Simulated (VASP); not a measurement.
# CdSe (F-43m) in VASP: single point with PBE

Aim: the single point of CdSe with PBE.

Everything below comes from runs of VASP 6.6.1. Logs are shortened: lines on timing, memory, paths and dates and some standing lists are left out, and cuts for length are marked.

**1. The cell of the first run**

It takes space group F-43m (No. 216, cubic). The conventional cell has a = 6.196 Å, b = 6.196 Å, c = 6.196 Å, α = 90.00°, β = 90.00°, γ = 90.00°. Within 3.5 Å of Cd (site symmetry -43m) lie 4 Se at 2.68 Å. Within 3.5 Å of Se (site symmetry -43m) lie 4 Cd at 2.68 Å.

**2. Single point, PBE**

INCAR

```
SYSTEM = CdSe
  PREC = Accurate
  ENCUT = 500
  EDIFF = 1E-6
  ISMEAR = 0
  SIGMA = 0.02
  LREAL = .FALSE.
  LASPH = .TRUE.
  NELM = 120
  ALGO = Normal
  ISIF = 2
  LWAVE = .FALSE.
  LCHARG = .FALSE.
  GGA = PE
  NBANDS = 16
  GGA_COMPAT = .FALSE.
```

KPOINTS

```
Automatic mesh
0
G
  10 10 10
  0 0 0
```

POSCAR

```
CdSe
1.0
    0.0000000000      3.0982011582      3.0982011582
    3.0982011582      0.0000000000      3.0982011582
    3.0982011582      3.0982011582      0.0000000000
Cd Se
1 1
Direct
    0.0000000000      0.0000000000      0.0000000000
    0.2500000000      0.2500000000      0.2500000000
```

Potentials or basis: VASP PAW PBE potentials, release 64 (Cd, Se).

Command:

```console
$ cat potpaw_PBE.64/Cd/POTCAR potpaw_PBE.64/Se/POTCAR > POTCAR
$ mpirun -np 1 vasp_std > vasp.out
```

OUTCAR:

```text
SYSTEM = CdSe
   PREC = Accurate
   ENCUT = 500
   EDIFF = 1E-6
   ISMEAR = 0
   LREAL = .FALSE.
   LASPH = .TRUE.
   NELM = 120
   ISIF = 2
   GGA = PE

 ion  position               nearest neighbor table
   1  0.000  0.000  0.000-   2 2.68   2 2.68   2 2.68   2 2.68
   2  0.250  0.250  0.250-   1 2.68   1 2.68   1 2.68   1 2.68

  LATTYP: Found a face centered cubic cell.
 ALAT       =     6.1964023164

  Lattice vectors:

 A1 = (   0.0000000000,   3.0982011582,   3.0982011582)
 A2 = (   3.0982011582,   0.0000000000,   3.0982011582)
 A3 = (   3.0982011582,   3.0982011582,   0.0000000000)

Analysis of symmetry for initial positions (statically):
=====================================================================
 Subroutine PRICEL returns:
 Original cell was already a primitive cell.

 Routine SETGRP: Setting up the symmetry group for a
 face centered cubic supercell.

 Subroutine GETGRP returns: Found 24 space group operations
 (whereof 24 operations were pure point group operations)
 out of a pool of 48 trial point group operations.

The static configuration has the point symmetry T_d .

Analysis of symmetry for dynamics (positions and initial velocities):
=====================================================================
 Subroutine PRICEL returns:
 Original cell was already a primitive cell.

 Routine SETGRP: Setting up the symmetry group for a
 face centered cubic supercell.

 Subroutine GETGRP returns: Found 24 space group operations
 (whereof 24 operations were pure point group operations)
 out of a pool of 48 trial point group operations.

The dynamic configuration has the point symmetry T_d .

 Subroutine INISYM returns: Found 24 space group operations
 (whereof 24 operations are pure point group operations),
 and found     1 'primitive' translations

----------------------------------------------------------------------------------------

                                     Primitive cell

  volume of cell :      59.4783

  direct lattice vectors                    reciprocal lattice vectors
     0.000000000  3.098201158  3.098201158    -0.161383969  0.161383969  0.161383969
     3.098201158  0.000000000  3.098201158     0.161383969 -0.161383969  0.161383969
     3.098201158  3.098201158  0.000000000     0.161383969  0.161383969 -0.161383969

  length of vectors
     4.381518097  4.381518097  4.381518097     0.279525234  0.279525234  0.279525234

  position of ions in fractional coordinates (direct lattice)
     0.000000000  0.000000000  0.000000000
     0.250000000  0.250000000  0.250000000

  ion indices of the primitive-cell ions
   primitive index   ion index
                 1           1
                 2           2

----------------------------------------------------------------------------------------

 KPOINTS: Automatic mesh

Automatic generation of k-mesh.
 Grid dimensions read from file:
 generate k-points for:   10   10   10

 Generating k-lattice:

  Cartesian coordinates                     Fractional coordinates (reciprocal lattice)
    -0.016138397  0.016138397  0.016138397     0.100000000  0.000000000  0.000000000
     0.016138397 -0.016138397  0.016138397     0.000000000  0.100000000  0.000000000
     0.016138397  0.016138397 -0.016138397     0.000000000  0.000000000  0.100000000

  Length of vectors
     0.027952523  0.027952523  0.027952523

  Shift w.r.t. Gamma in fractional coordinates (k-lattice)
     0.000000000  0.000000000  0.000000000

 Subroutine IBZKPT returns following result:
 ===========================================

 Found     47 irreducible k-points:

 Following reciprocal coordinates:
            Coordinates               Weight
  0.000000  0.000000  0.000000      1.000000
  0.100000  0.000000  0.000000      8.000000
  0.200000  0.000000  0.000000      8.000000
  0.300000  0.000000  0.000000      8.000000
  0.400000  0.000000  0.000000      8.000000
  0.500000  0.000000  0.000000      4.000000
[... 16 lines left out ...]
  0.300000  0.300000  0.000000      6.000000
  0.400000  0.300000  0.000000     24.000000
 [... further k-points ...]
   k-points           NKPTS =     47   k-points in BZ     NKDIM =     47   number of bands    NBANDS=     16
   number of dos      NEDOS =    301   number of ions     NIONS =      2
   total plane-waves  NPLWV =  32768
   dimension x,y,z NGX =    32 NGY =   32 NGZ =   32
   dimension x,y,z NGXF=    64 NGYF=   64 NGZF=   64
   ions per type =               1   1
   NGX,Y,Z   is equivalent  to a cutoff of  12.14, 12.14, 12.14 a.u.
   NGXF,Y,Z  is equivalent  to a cutoff of  24.28, 24.28, 24.28 a.u.
 SYSTEM =  CdSe
   PREC   = accura    normal or accurate (medium, high low for compatibility)
   ISTART =      0    job   : 0-new  1-cont  2-samecut
   ICHARG =      2    charge: 1-file 2-atom 10-const
   ISPIN  =      1    spin polarized calculation?
   LNONCOLLINEAR =      F non collinear calculations
   LSORBIT =      F    spin-orbit coupling
   LASPH  =      T    aspherical Exc in radial PAW
   ENCUT  =  500.0 eV  36.75 Ry    6.06 a.u.   7.99  7.99  7.99*2*pi/ulx,y,z
   NELM   =    120;   NELMIN=  2; NELMDL= -5     # of ELM steps
   EDIFF  = 0.1E-05   stopping-criterion for ELM
   LREAL  =      F    real-space projection
   EDIFFG = 0.1E-04   stopping-criterion for IOM
   NSW    =      0    number of steps for IOM
   IBRION =     -1    ionic relax: 0-MD 1-quasi-New 2-CG
   NFREE  =      0    steps in history (QN), initial steepest desc. (CG)
   ISIF   =      2    stress and relaxation
   ISYM   =      2    0-nonsym 1-usesym 2-fastsym
   POTIM  = 0.5000    time-step for ionic-motion
   TEBEG  =    0.0;   TEEND  =   0.0 temperature during run
   PSTRESS=    0.0 pullay stress
   NELECT =      18.0000    total number of electrons
   NUPDOWN=      -1.0000    fix difference up-down
   EMIN   =  10.00;   EMAX   =-10.00  energy-range for DOS
   EFERMI =   0.00;   METHOD = LEGACY
   ISMEAR =     0;   SIGMA  =   0.02  broadening in eV -4-tet -1-fermi 0-gaus
   EFERMI_NEDOS =   21; number of points for ismear=-14 and -15
   IALGO  =     38    algorithm
   IMIX   =      4    mixing-type and parameters
     AMIX     =   0.40;   BMIX     =  1.00
     AMIX_MAG =   1.60;   BMIX_MAG =  1.00
  volume/ion in A,a.u.               =      29.74       200.69
  Fermi-wavevector in a.u.,A,eV,Ry     =   1.099122  2.077040 16.436791  1.208070
  Thomas-Fermi vector in A             =   2.235512
   LORBIT       =      0    0 simple, 1 ext, 2 COOP (PROOUT), +10 PAW based schemes
   GGA     = PE    functional components
   LHFCALC =     F    Hartree Fock is set to
   AEXX    =    0.0000 exact exchange contribution
   IVDW    =     0    specifies the selected vdW correction
   LEPSILON=     F    determine dielectric tensor
   LRPA    =     F    only Hartree local field effects (RPA)
 non-spin polarized calculation
 Gauss-broadening in eV      SIGMA  =   0.02
  energy-cutoff  :      500.00
  volume of cell :       59.48
 maximum number of plane-waves:      1524
   NGX = 15   NGY = 15   NGZ = 15

 number of electron      18.0000007 magnetization

 Free energy of the ion-electron system (eV)
  ---------------------------------------------------
  ext. energy  EPLUGINS =         0.00000000
  ---------------------------------------------------
  free energy    TOTEN  =        -5.49989539 eV

  energy without entropy =       -5.49989539  energy(sigma->0) =       -5.49989539

 E-fermi :   0.6266     XC(G=0):  -8.6349

 val. band max:        0.5139964377   @ k =   0.0000   0.0000   0.0000
 cond. band min:       1.0072645684   @ k =   0.0000   0.0000   0.0000
 fundamental gap:      0.4932681307
 Fermi energy:         0.6266201802

 k-point     1 :       0.0000    0.0000    0.0000
  band No.  band energies     occupation
      1     -11.7826      2.00000
      2      -7.2477      2.00000
      3      -7.2477      2.00000
      4      -7.2477      2.00000
      5      -6.9302      2.00000
      6      -6.9302      2.00000
[... 8 lines left out ...]
     15      11.4855      0.00000
     16      11.4855      0.00000

 k-point     2 :       0.1000    0.0000    0.0000
  band No.  band energies     occupation
      1     -11.7520      2.00000
      2      -7.2381      2.00000
      3      -7.2381      2.00000
      4      -7.2194      2.00000
      5      -6.9307      2.00000
      6      -6.9307      2.00000
[... 8 lines left out ...]
     15      10.9153      0.00000
     16      10.9153      0.00000

 k-point     3 :       0.2000    0.0000    0.0000
  band No.  band energies     occupation
      1     -11.6714      2.00000
      2      -7.2143      2.00000
      3      -7.2143      2.00000
      4      -7.1278      2.00000
      5      -6.9302      2.00000
      6      -6.9302      2.00000
[... 8 lines left out ...]
     15      10.4928      0.00000
     16      10.7862      0.00000

 k-point     4 :       0.3000    0.0000    0.0000
  band No.  band energies     occupation
      1     -11.5707      2.00000
      2      -7.1889      2.00000
      3      -7.1889      2.00000
      4      -6.9671      2.00000
      5      -6.9246      2.00000
      6      -6.9246      2.00000
[... 8 lines left out ...]
     15      10.7311      0.00000
     16      10.7311      0.00000

 k-point     5 :       0.4000    0.0000    0.0000
  band No.  band energies     occupation
      1     -11.4887      2.00000
      2      -7.1724      2.00000
      3      -7.1724      2.00000
      4      -6.9151      2.00000
      5      -6.9151      2.00000
      6      -6.7740      2.00000
[... 8 lines left out ...]
     15      11.6090      0.00000
     16      11.6090      0.00000

 k-point     6 :       0.5000    0.0000    0.0000
  band No.  band energies     occupation
      1     -11.4573      2.00000
      2      -7.1673      2.00000
      3      -7.1673      2.00000
      4      -6.9102      2.00000
      5      -6.9102      2.00000
      6      -6.6754      2.00000
[... 8 lines left out ...]
     15      12.4703      0.00000
     16      12.4703      0.00000

 k-point     7 :       0.1000    0.1000    0.0000
  band No.  band energies     occupation
      1     -11.7419      2.00000
      2      -7.2289      2.00000
      3      -7.2289      2.00000
      4      -7.2218      2.00000
      5      -6.9365      2.00000
      6      -6.9255      2.00000
[... 8 lines left out ...]
     15      10.8851      0.00000
     16      11.5726      0.00000

 k-point     8 :       0.2000    0.1000    0.0000
  band No.  band energies     occupation
      1     -11.6780      2.00000
      2      -7.2130      2.00000
      3      -7.2046      2.00000
      4      -7.1542      2.00000
      5      -6.9403      2.00000
      6      -6.9210      2.00000
[... 8 lines left out ...]
     15      11.3009      0.00000
     16      11.5702      0.00000

 k-point     9 :       0.3000    0.1000    0.0000
  band No.  band energies     occupation
      1     -11.5841      2.00000
      2      -7.1905      2.00000
      3      -7.1773      2.00000
      4      -7.0242      2.00000
      5      -6.9295      2.00000
      6      -6.9152      2.00000
[... 8 lines left out ...]
     15      11.2917      0.00000
     16      11.3424      0.00000
[... 172 lines left out ...]
 k-point    19 :       0.5000    0.2000    0.0000
  band No.  band energies     occupation
      1     -11.4229      2.00000
      2      -7.1418      2.00000
      3      -7.1168      2.00000
      4      -6.9608      2.00000
      5      -6.9045      2.00000
      6      -6.6526      2.00000
[... 8 lines left out ...]
     15      12.6185      0.00000
     16      12.6602      0.00000

 k-point    20 :      -0.4000    0.2000    0.0000
  band No.  band energies     occupation
      1     -11.4165      2.00000
      2      -7.1417      2.00000
      3      -7.1236      2.00000
      4      -6.9389      2.00000
      5      -6.9183      2.00000
      6      -6.6191      2.00000
[... 8 lines left out ...]
     15      11.3572      0.00000
     16      12.5067      0.00000

 k-point    21 :      -0.3000    0.2000    0.0000
  band No.  band energies     occupation
      1     -11.4599      2.00000
      2      -7.1467      2.00000
      3      -7.1440      2.00000
      4      -6.9355      2.00000
      5      -6.9345      2.00000
      6      -6.7370      2.00000
[... 8 lines left out ...]
     15      11.4925      0.00000
     16      12.8371      0.00000

 k-point    22 :      -0.2000    0.2000    0.0000
  band No.  band energies     occupation
      1     -11.5367      2.00000
      2      -7.1744      2.00000
      3      -7.1614      2.00000
      4      -6.9710      2.00000
      5      -6.9419      2.00000
      6      -6.8743      2.00000
[... 8 lines left out ...]
     15      11.5830      0.00000
     16      12.6761      0.00000

 k-point    23 :       0.3000    0.3000    0.0000
  band No.  band energies     occupation
      1     -11.5022      2.00000
      2      -7.1097      2.00000
      3      -7.1097      2.00000
      4      -7.0694      2.00000
      5      -6.8977      2.00000
      6      -6.8857      2.00000
[... 8 lines left out ...]
     15      12.2115      0.00000
     16      14.0693      0.00000

 k-point    24 :       0.4000    0.3000    0.0000
  band No.  band energies     occupation
      1     -11.4383      2.00000
      2      -7.1017      2.00000
      3      -7.0823      2.00000
      4      -7.0364      2.00000
      5      -6.8926      2.00000
      6      -6.7782      2.00000
[... 8 lines left out ...]
     15      12.5890      0.00000
     16      13.8697      0.00000

 [... further k-points ...]

------------------------ aborting loop because EDIFF is reached ----------------------------------------

  FORCE on cell =-STRESS in cart. coord.  units (eV):
  Direction    XX          YY          ZZ          XY          YZ          ZX
  --------------------------------------------------------------------------------------
  -------------------------------------------------------------------------------------
  Total        0.0870764      0.0870764      0.0870764      0.0000000      0.0000000      0.0000000
  in kB        2.3455913      2.3455913      2.3455913      0.0000000      0.0000000      0.0000000
  external PRESSURE =       2.3455913 kB  Pullay stress =       0.0000000 kB

 VOLUME and BASIS-vectors are now :
 -----------------------------------------------------------------------------
  energy-cutoff  :      500.00
  volume of cell :       59.48
      direct lattice vectors                 reciprocal lattice vectors
     0.000000000  3.098201158  3.098201158    -0.161383969  0.161383969  0.161383969
     3.098201158  0.000000000  3.098201158     0.161383969 -0.161383969  0.161383969
     3.098201158  3.098201158  0.000000000     0.161383969  0.161383969 -0.161383969

 POSITION                                       TOTAL-FORCE (eV/Angst)
 -----------------------------------------------------------------------------------
      0.00000      0.00000      0.00000         0.000000     -0.000000      0.000000
      1.54910      1.54910      1.54910        -0.000000      0.000000     -0.000000
 -----------------------------------------------------------------------------------
    total drift:                                0.000000      0.000000      0.000000

  FREE ENERGIE OF THE ION-ELECTRON SYSTEM (eV)
  ---------------------------------------------------
  free  energy   TOTEN  =        -5.4998953863 eV

  energy  without entropy=       -5.4998953863  energy(sigma->0) =       -5.49989539
```

It took 23 s on 1 thread of Intel Xeon 8481C, shared host; peak memory 0.2 GiB.

What came out:

- Free energy: -5.4999 eV
- Pressure: 0.2 GPa
- Band gap on the k mesh: 0.49 eV

Caveat: semilocal functionals underestimate gaps, and a narrow one can read as zero.
